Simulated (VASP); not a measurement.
# HPt4Se8Cl in VASP: relaxation of the atoms with LDA

Aim: the relaxation of the atoms of HPt4Se8Cl with LDA.

All numbers are computed with VASP 6.6.1; they aren't measurements. Logs are shortened: lines on timing, memory, paths and dates and some standing lists are left out, and cuts for length are marked.

## Step 1: The cell of the first run

The cell holds a slab with vacuum, 14 atoms: a = 7.500 Å, b = 7.500 Å, c = 14.900 Å, α = 90.00°, β = 90.00°, γ = 120.00°.

## Step 2: Relaxation of the atoms, LDA

Contents of INCAR:

```
PREC = Accurate
ENCUT = 450
EDIFF = 1E-7
ISMEAR = 0
SIGMA = 0.05
LREAL = False
LASPH = True
NELM = 120
ALGO = Normal
ISIF = 2
LWAVE = False
LCHARG = False
GGA = CA
IBRION = 2
NSW = 80
EDIFFG = -0.03
GGA_COMPAT = False
NELMIN = 4
NELMDL = -8
```

Contents of KPOINTS:

```
Automatic mesh
0
Gamma
  2 2 1
```

Contents of POSCAR:

```
HPt4Se8Cl
1.0
    7.5000000000      0.0000000000      0.0000000000
   -3.7500000000      6.4951910000      0.0000000000
    0.0000000000      0.0000000000     14.9000000000
Pt Se Cl H
4 8 1 1
Direct
    0.0000000000      0.0000000000      0.1644295300
   -0.0000000200      0.4999999600      0.1644295300
    0.5000000000      0.0000000000      0.1644295300
    0.4999999800      0.4999999600      0.1644295300
    0.3333333300      0.1666666500      0.2617449700
    0.1666666500      0.3333333100      0.0671140900
    0.3333333100      0.6666666200      0.2617449700
    0.1666666400      0.8333332700      0.0671140900
    0.8333333300      0.1666666500      0.2617449700
    0.6666666500      0.3333333100      0.0671140900
    0.8333333100      0.6666666200      0.2617449700
    0.6666666400      0.8333332700      0.0671140900
    0.8333333300      0.1666666500      0.4140939600
    1.1666666500      0.3333333100      0.2409396000
```

Potentials or basis: VASP PAW LDA potentials, release 64 (Pt, Se, Cl, H).

The run is started by

```console
> cat potpaw_LDA.64/Pt/POTCAR potpaw_LDA.64/Se/POTCAR potpaw_LDA.64/Cl/POTCAR potpaw_LDA.64/H/POTCAR > POTCAR
> mpirun -np 1 vasp_std > vasp.out
```

OUTCAR:

```text
PREC = Accurate
   ENCUT = 450
   EDIFF = 1E-7
   ISMEAR = 0
   LREAL = False
   LASPH = True
   NELM = 120
   ISIF = 2
   GGA = CA
   IBRION = 2
   NSW = 80
   EDIFFG = -0.03
   NELMIN = 4
   NELMDL = -8

 ion  position               nearest neighbor table
   1  0.000  0.000  0.164-   9 2.61   6 2.61   5 2.61  12 2.61   8 2.61  11 2.61
   2  1.000  0.500  0.164-   6 2.61   9 2.61   8 2.61  10 2.61   7 2.61  11 2.61
   3  0.500  0.000  0.164-   5 2.61  10 2.61   9 2.61   8 2.61  12 2.61   7 2.61
   4  0.500  0.500  0.164-  10 2.61   5 2.61  12 2.61   6 2.61  11 2.61   7 2.61
   5  0.333  0.167  0.262-   3 2.61   4 2.61   1 2.61
   6  0.167  0.333  0.067-   2 2.61   1 2.61   4 2.61
   7  0.333  0.667  0.262-   2 2.61   4 2.61   3 2.61
   8  0.167  0.833  0.067-   2 2.61   3 2.61   1 2.61
   9  0.833  0.167  0.262-  13 2.27   1 2.61   2 2.61   3 2.61
  10  0.667  0.333  0.067-   4 2.61   3 2.61   2 2.61
  11  0.833  0.667  0.262-   2 2.61   4 2.61   1 2.61
  12  0.667  0.833  0.067-   4 2.61   1 2.61   3 2.61
  13  0.833  0.167  0.414-   9 2.27
  14  0.167  0.333  0.241-

  LATTYP: Found a hexagonal cell.
 ALAT       =     7.5000000000
 C/A-ratio  =     1.9866666667

  Lattice vectors:

 A1 = (   7.5000000000,   0.0000000000,   0.0000000000)
 A2 = (  -3.7500000000,   6.4951910000,   0.0000000000)
 A3 = (   0.0000000000,   0.0000000000,  14.9000000000)

Analysis of symmetry for initial positions (statically):
=====================================================================
 Subroutine PRICEL returns:
 Original cell was already a primitive cell.

 Routine SETGRP: Setting up the symmetry group for a
 hexagonal supercell.

 Subroutine GETGRP returns: Found  2 space group operations
 (whereof  1 operations were pure point group operations)
 out of a pool of 24 trial point group operations.

The static configuration has the point symmetry C_1 .
 The point group associated with its full space group is C_1h.

Analysis of symmetry for dynamics (positions and initial velocities):
=====================================================================
 Subroutine PRICEL returns:
 Original cell was already a primitive cell.

 Routine SETGRP: Setting up the symmetry group for a
 hexagonal supercell.

 Subroutine GETGRP returns: Found  2 space group operations
 (whereof  1 operations were pure point group operations)
 out of a pool of 24 trial point group operations.

The dynamic configuration has the point symmetry C_1 .
 The point group associated with its full space group is C_1h.

 Subroutine INISYM returns: Found  2 space group operations
 (whereof  1 operations are pure point group operations),
 and found     1 'primitive' translations

----------------------------------------------------------------------------------------

                                     Primitive cell

  volume of cell :     725.8376

  direct lattice vectors                    reciprocal lattice vectors
     7.500000000  0.000000000  0.000000000     0.133333333  0.076980030  0.000000000
    -3.750000000  6.495191000  0.000000000     0.000000000  0.153960061  0.000000000
     0.000000000  0.000000000 14.900000000     0.000000000  0.000000000  0.067114094

  length of vectors
     7.500000000  7.500000408 14.900000000     0.153960069  0.153960061  0.067114094

  position of ions in fractional coordinates (direct lattice)
     0.000000000  0.000000000  0.164429530
     0.999999980  0.499999960  0.164429530
     0.500000000  0.000000000  0.164429530
     0.499999980  0.499999960  0.164429530
     0.333333330  0.166666650  0.261744970
     0.166666650  0.333333310  0.067114090
     0.333333310  0.666666620  0.261744970
     0.166666640  0.833333270  0.067114090
     0.833333330  0.166666650  0.261744970
     0.666666650  0.333333310  0.067114090
     0.833333310  0.666666620  0.261744970
     0.666666640  0.833333270  0.067114090
     0.833333330  0.166666650  0.414093960
     0.166666650  0.333333310  0.240939600

  ion indices of the primitive-cell ions
   primitive index   ion index
                 1           1
                 2           2
                 3           3
                 4           4
                 5           5
                 6           6
                 7           7
                 8           8
                 9           9
                10          10
                11          11
                12          12
                13          13
                14          14

----------------------------------------------------------------------------------------

 KPOINTS: Automatic mesh

Automatic generation of k-mesh.
 Grid dimensions read from file:
 generate k-points for:    2    2    1

 Generating k-lattice:

  Cartesian coordinates                     Fractional coordinates (reciprocal lattice)
     0.066666667  0.038490015  0.000000000     0.500000000  0.000000000  0.000000000
     0.000000000  0.076980030  0.000000000     0.000000000  0.500000000  0.000000000
     0.000000000  0.000000000  0.067114094     0.000000000  0.000000000  1.000000000

  Length of vectors
     0.076980034  0.076980030  0.067114094

  Shift w.r.t. Gamma in fractional coordinates (k-lattice)
     0.000000000  0.000000000  0.000000000

 Subroutine IBZKPT returns following result:
 ===========================================

 Found      3 irreducible k-points:

 Following reciprocal coordinates:
            Coordinates               Weight
  0.000000  0.000000  0.000000      1.000000
  0.500000  0.000000  0.000000      1.000000
  0.000000  0.500000  0.000000      2.000000
   k-points           NKPTS =      3   k-points in BZ     NKDIM =      3   number of bands    NBANDS=     57
   number of dos      NEDOS =    301   number of ions     NIONS =     14
   total plane-waves  NPLWV = 314928
   dimension x,y,z NGX =    54 NGY =   54 NGZ =  108
   dimension x,y,z NGXF=   108 NGYF=  108 NGZF=  216
   ions per type =               4   8   1   1
   NGX,Y,Z   is equivalent  to a cutoff of  11.97, 11.97, 12.05 a.u.
   NGXF,Y,Z  is equivalent  to a cutoff of  23.94, 23.94, 24.10 a.u.
 SYSTEM =  unknown system
   PREC   = accura    normal or accurate (medium, high low for compatibility)
   ISTART =      0    job   : 0-new  1-cont  2-samecut
   ICHARG =      2    charge: 1-file 2-atom 10-const
   ISPIN  =      1    spin polarized calculation?
   LNONCOLLINEAR =      F non collinear calculations
   LSORBIT =      F    spin-orbit coupling
   LASPH  =      T    aspherical Exc in radial PAW
   ENCUT  =  450.0 eV  33.07 Ry    5.75 a.u.  12.97 12.97 25.77*2*pi/ulx,y,z
   NELM   =    120;   NELMIN=  4; NELMDL= -8     # of ELM steps
   EDIFF  = 0.1E-06   stopping-criterion for ELM
   LREAL  =      F    real-space projection
   EDIFFG = -.3E-01   stopping-criterion for IOM
   NSW    =     80    number of steps for IOM
   IBRION =      2    ionic relax: 0-MD 1-quasi-New 2-CG
   NFREE  =      1    steps in history (QN), initial steepest desc. (CG)
   ISIF   =      2    stress and relaxation
   ISYM   =      2    0-nonsym 1-usesym 2-fastsym
   POTIM  = 0.5000    time-step for ionic-motion
   TEBEG  =    0.0;   TEEND  =   0.0 temperature during run
   PSTRESS=    0.0 pullay stress
   NELECT =      96.0000    total number of electrons
   NUPDOWN=      -1.0000    fix difference up-down
   EMIN   =  10.00;   EMAX   =-10.00  energy-range for DOS
   EFERMI =   0.00;   METHOD = LEGACY
   ISMEAR =     0;   SIGMA  =   0.05  broadening in eV -4-tet -1-fermi 0-gaus
   EFERMI_NEDOS =   21; number of points for ismear=-14 and -15
   IALGO  =     38    algorithm
   IMIX   =      4    mixing-type and parameters
     AMIX     =   0.40;   BMIX     =  1.00
     AMIX_MAG =   1.60;   BMIX_MAG =  1.00
  volume/ion in A,a.u.               =      51.85       349.87
  Fermi-wavevector in a.u.,A,eV,Ry     =   0.834101  1.576223  9.465911  0.695725
  Thomas-Fermi vector in A             =   1.947436
   LORBIT       =      0    0 simple, 1 ext, 2 COOP (PROOUT), +10 PAW based schemes
   GGA     = CA    functional components
   LHFCALC =     F    Hartree Fock is set to
   AEXX    =    0.0000 exact exchange contribution
   IVDW    =     0    specifies the selected vdW correction
   LEPSILON=     F    determine dielectric tensor
   LRPA    =     F    only Hartree local field effects (RPA)
 conjugate gradient relaxation of ions
 non-spin polarized calculation
 Gauss-broadening in eV      SIGMA  =   0.05
  energy-cutoff  :      450.00
  volume of cell :      725.84
 maximum number of plane-waves:     15730
 NGX is ok and might be reduce to    54
   NGX = 25   NGY = 25   NGZ = 51

--------------------------------------- Ionic step        1  -------------------------------------------

 number of electron      96.0000014 magnetization

 Free energy of the ion-electron system (eV)
  ---------------------------------------------------
  ext. energy  EPLUGINS =         0.00000000
  ---------------------------------------------------
  free energy    TOTEN  =       -69.20375192 eV

  energy without entropy =      -69.19401089  energy(sigma->0) =      -69.19888141

------------------------ aborting loop because EDIFF is reached ----------------------------------------

  FORCE on cell =-STRESS in cart. coord.  units (eV):
  Direction    XX          YY          ZZ          XY          YZ          ZX
  --------------------------------------------------------------------------------------
  -------------------------------------------------------------------------------------
  Total      -17.1227282    -17.6972405    -19.0391835      0.4975401     -0.2595109     -0.4494880
  in kB      -37.7958475    -39.0639970    -42.0261343      1.0982448     -0.5728312     -0.9921772
  external PRESSURE =     -39.6286596 kB  Pullay stress =       0.0000000 kB
[... 125 lines left out ...]
  FREE ENERGIE OF THE ION-ELECTRON SYSTEM (eV)
  ---------------------------------------------------
  free  energy   TOTEN  =       -70.5520516145 eV

  energy  without entropy=      -70.5506885011  energy(sigma->0) =      -70.55137006

[... ionic steps 4 to 22 ...]

--------------------------------------- Ionic step       23  -------------------------------------------

 number of electron      95.9999990 magnetization

------------------------ aborting loop because EDIFF is reached ----------------------------------------

  FORCE on cell =-STRESS in cart. coord.  units (eV):
  Direction    XX          YY          ZZ          XY          YZ          ZX
  --------------------------------------------------------------------------------------
  -------------------------------------------------------------------------------------
  Total       -2.8054018     -3.8498886     -0.1152603      0.9045517     -0.0448441     -0.0776697
  in kB       -6.1925026     -8.4980501     -0.2544197      1.9966618     -0.0989867     -0.1714442
  external PRESSURE =      -4.9816575 kB  Pullay stress =       0.0000000 kB
[... 81 lines left out ...]
  energy  without entropy=      -71.5356882640  energy(sigma->0) =      -71.53617993

--------------------------------------- Ionic step       25  -------------------------------------------

 number of electron      95.9999991 magnetization

 Free energy of the ion-electron system (eV)
  ---------------------------------------------------
  ext. energy  EPLUGINS =         0.00000000
  ---------------------------------------------------
  free energy    TOTEN  =       -71.53699418 eV

  energy without entropy =      -71.53591688  energy(sigma->0) =      -71.53645553

 E-fermi :  -1.2269     XC(G=0):  -4.8760

 val. band max:       -1.3077580763   @ k =   0.5000   0.0000   0.0000
 cond. band min:      -1.1371262695   @ k =   0.0000   0.5000   0.0000
 fundamental gap:      0.1706318068
 Fermi energy:        -1.2269078615

 k-point     1 :       0.0000    0.0000    0.0000
  band No.  band energies     occupation
      1     -17.3412      2.00000
      2     -16.0975      2.00000
      3     -14.9420      2.00000
      4     -14.7244      2.00000
      5     -14.6291      2.00000
      6     -14.6070      2.00000
[... 49 lines left out ...]
     56       0.9539      0.00000
     57       1.5750      0.00000

 k-point     2 :       0.5000    0.0000    0.0000
  band No.  band energies     occupation
      1     -17.3036      2.00000
      2     -15.6760      2.00000
      3     -15.5068      2.00000
      4     -14.8955      2.00000
      5     -14.6574      2.00000
      6     -14.5610      2.00000
[... 49 lines left out ...]
     56       0.5724      0.00000
     57       1.7403      0.00000

 k-point     3 :       0.0000    0.5000    0.0000
  band No.  band energies     occupation
      1     -17.3042      2.00000
      2     -15.6932      2.00000
      3     -15.4747      2.00000
      4     -14.9390      2.00000
      5     -14.7162      2.00000
      6     -14.4646      2.00000
[... 90 lines left out ...]
  FREE ENERGIE OF THE ION-ELECTRON SYSTEM (eV)
  ---------------------------------------------------
  free  energy   TOTEN  =       -71.5369941806 eV

  energy  without entropy=      -71.5359168798  energy(sigma->0) =      -71.53645553

 reached required accuracy - stopping structural energy minimisation
```

Run time: 1.6 h. Hardware: 1 thread of Intel Xeon 8259CL, shared host; peak memory 0.58 GiB.

What came out:

- Free energy: -71.5370 eV
- Energy gained by relaxing: 166.7 meV/atom
- Ionic steps: 25
- Largest force after relaxing: 0.029 eV/Å
- Band gap on the k mesh: 0.17 eV (least direct gap 0.32 eV)

Forces on the atoms (eV/Å):
```
Pt  -0.011  0.017  0.000
Pt   0.009 -0.018  0.000
Pt   0.018  0.011  0.003
Pt   0.004  0.002 -0.017
Se   0.010 -0.013  0.000
Se   0.002  0.001  0.011
Se  -0.006  0.015  0.000
Se   0.002  0.001 -0.007
Se  -0.003 -0.002 -0.002
Se   0.003 -0.006  0.003
Se   0.000  0.000 -0.013
Se  -0.004  0.005  0.003
Cl  -0.022 -0.013  0.015
H   -0.002 -0.001  0.004
```

The path:
```csv
step,energy change (eV),largest force (eV/Å),pressure (GPa)
1,0.0000,2.1182,-3.96
2,-1.0450,1.1921,-2.60
3,-1.3483,0.9157,-1.12
4,-1.4699,0.6781,-0.71
5,-1.4828,0.6685,-0.51
6,-1.5689,0.7770,-0.37
7,-1.6566,1.1889,0.01
8,-1.7053,1.2109,0.04
9,-1.8296,1.2622,0.14
10,-1.9241,1.3294,0.46
11,-2.0635,0.6279,0.25
12,-2.0875,0.6843,0.16
13,-2.1742,0.5285,-0.10
14,-2.2637,0.3923,-0.68
15,-2.3064,0.2494,-0.64
16,-2.3115,0.2559,-0.62
17,-2.3289,0.1180,-0.48
18,-2.3293,0.1171,-0.46
19,-2.3312,0.0849,-0.48
20,-2.3313,0.1109,-0.48
21,-2.3324,0.0312,-0.50
22,-2.3324,0.0397,-0.51
23,-2.3328,0.0306,-0.50
24,-2.3329,0.0403,-0.49
25,-2.3332,0.0294,-0.48
```

Final structure:
```xyz
14
Lattice="7.5000 0.0000 0.0000 -3.7500 6.4952 0.0000 0.0000 0.0000 14.9000" Properties=species:S:1:pos:R:3 pbc="T T T"
Pt    3.7307    6.4752    2.4192
Pt    5.5980    3.2409    2.4192
Pt   -0.0663    6.4569    2.4004
Pt    1.8582    3.2379    2.3874
Se    1.7053    1.1945    3.7581
Se   -0.0271    2.1494    1.1272
Se    0.0121    4.1272    3.7581
Se   -1.8988    5.3989    1.1939
Se    5.5564    1.0429    3.5298
Se    3.7167    2.1904    1.1381
Se    3.7242    4.3152    3.6710
Se    1.8802    5.3711    1.1381
Cl    5.6371    1.0895    5.8033
H     0.4483    2.4239    4.4162
```

Levels at points of the mesh, in eV from the valence-band top:
```
           k point  band 46  band 47  band 48  band 49  band 50  band 51
(0.00, 0.00, 0.00)    -0.93    -0.81    -0.21     1.03     1.52     1.66
(0.50, 0.00, 0.00)    -0.99    -0.94     0.00     0.56     0.76     0.89
(0.00, 0.50, 0.00)    -0.95    -0.86    -0.14     0.17     0.77     0.87
```

Caveat: the k points lie up to 0.48 Å⁻¹ apart; spin-orbit coupling is left out, which moves the levels of the heavy elements.
